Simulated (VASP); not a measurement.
HfSiO4:

```
CELL_PARAMETERS angstrom
-3.28625 3.28625 2.98160
3.28625 -3.28625 2.98160
3.28625 3.28625 -2.98160
ATOMIC_POSITIONS crystal
Hf 0.00000 0.00000 0.00000
Hf 0.75000 0.25000 0.50000
Si 0.50000 0.50000 0.00000
Si 0.25000 0.75000 0.50000
O 0.68020 0.49570 0.81550
O 0.24570 0.93020 0.31550
O 0.68020 0.86470 0.18450
O 0.61470 0.93020 0.68450
O 0.06980 0.38530 0.31550
O 0.50430 0.31980 0.18450
O 0.06980 0.75430 0.68450
O 0.13530 0.31980 0.81550
```

- Program: VASP 6.6.1
- Task: relaxation of cell and atoms
- Functional: RPBE
- Potentials or basis: VASP PAW PBE potentials, release 64 (Hf_pv, Si, O)
- Cutoff: 600 eV
- k mesh: 6 × 6 × 6
- Occupations: fermi-dirac, width 0.05 eV
- Spin: no spin polarisation

At the start: pressure 10.0 GPa; volume 10.73 Å³/atom.

**Question.** Where does the relaxation end?

**Answer.** Over 14 steps the energy falls by 13.8 meV/atom and the volume is 11.18 Å³/atom (+4.2 %); space group I4_1/amd (No. 141, to 0.1 Å) before and after.

The path:
```csv
step,energy change (eV),largest force (eV/Å),pressure (GPa),volume (Å³)
1,0.0000,0.5106,9.97,128.80
2,0.2679,1.3400,-12.12,141.65
3,-0.1548,0.2992,0.56,133.43
4,-0.1548,0.2848,0.73,133.33
5,-0.1604,0.2101,-0.40,134.64
6,-0.1644,0.0474,-0.13,134.12
7,-0.1644,0.0465,-0.03,134.10
8,-0.1654,0.0342,0.06,134.09
9,-0.1659,0.0145,0.22,134.07
10,-0.1659,0.0184,0.19,134.07
11,-0.1660,0.0264,-0.22,134.32
12,-0.1660,0.0146,-0.04,134.22
13,-0.1661,0.0108,-0.01,134.21
14,-0.1661,0.0058,-0.01,134.21
```

Final structure:
```xyz
12
Lattice="-3.3353 3.3353 3.0161 3.3353 -3.3353 3.0161 3.3353 3.3353 -3.0161" Properties=species:S:1:pos:R:3 pbc="T T T"
Hf    0.0000    0.0000    0.0000
Hf    0.0000    3.3353    1.5081
Si    0.0000    0.0000    3.0161
Si    3.3353    0.0000    1.5081
O     2.1062    3.3353    1.0939
O     3.3353   -1.2292    2.6019
O     1.2292    0.0000    4.1100
O     3.3353    1.2292    2.6019
O     2.1062    0.0000    0.4142
O     0.0000    1.2292    1.9223
O     4.5645    0.0000    0.4142
O     3.3353    2.1062   -1.0939
```

Caveat: the PAW data sets were made with another functional, which shifts forces and pressure a little.

Time and hardware: the RPBE cell relaxation behind this (12 atoms in its input) needed 16 min on one MPI rank of Intel Xeon 6975P-C (Granite Rapids). Launch command: `mpirun -np 1 vasp_std > vasp.out`. The host was shared, so the time is rough.
